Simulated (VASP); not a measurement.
Wanted: the native input for a VASP 6.6.1 run.

```
Task                   : single point
Functional             : PBEsol
Potentials or basis    : VASP PAW PBE potentials, release 64 (Zn, O_h)
Cutoff                 : 1340 eV
k mesh                 : 14 × 14 × 14
Occupations            : gaussian, width 0.05 eV
Spin                   : no spin polarisation
Dipole correction      : no
Further INCAR settings : ALGO = Normal; EDIFF = 1e-06; NBANDS = 16
```

The structure of ZnO lies in POSCAR:

```
ZnO
1.0
    0.0000000000      2.1197183894      2.1197183894
    2.1197183894      0.0000000000      2.1197183894
    2.1197183894      2.1197183894      0.0000000000
Zn O
1 1
Direct
    0.0000000000      0.0000000000      0.0000000000
    0.5000000000      0.5000000000      0.5000000000
```

This cell differs from its parent crystal: strained.

One way to write it, as run:

INCAR

```
SYSTEM = ZnO
  PREC = Accurate
  ENCUT = 1340
  EDIFF = 1E-6
  ISMEAR = 0
  SIGMA = 0.05
  LREAL = .FALSE.
  LASPH = .TRUE.
  NELM = 120
  ALGO = Normal
  ISIF = 2
  LWAVE = .FALSE.
  LCHARG = .FALSE.
  GGA = PS
  NBANDS = 16
  GGA_COMPAT = .FALSE.
```

KPOINTS

```
regular mesh
0
G
  14 14 14
  0 0 0
```

Potentials or basis: VASP PAW PBE potentials, release 64 (Zn, O_h).

The run is started by

```console
$ cat potpaw_PBE.64/Zn/POTCAR potpaw_PBE.64/O_h/POTCAR > POTCAR
$ mpirun -np 1 vasp_std > vasp.out
```

It gave:

```
Pressure               : 4.7 GPa
Band gap on the k mesh : 0.93 eV (least direct gap 2.43 eV)
```

Caveat: the cell differs from its parent crystal (strained); the cell stands under pressure; the PAW data sets were made with another functional, which shifts forces and pressure a little.

Run time: 100 s on 1 thread of Intel(R) Xeon(R) Platinum 8375C CPU @ 2.90GHz (Ice Lake), with other jobs on the host, peak memory 0.3 GiB.
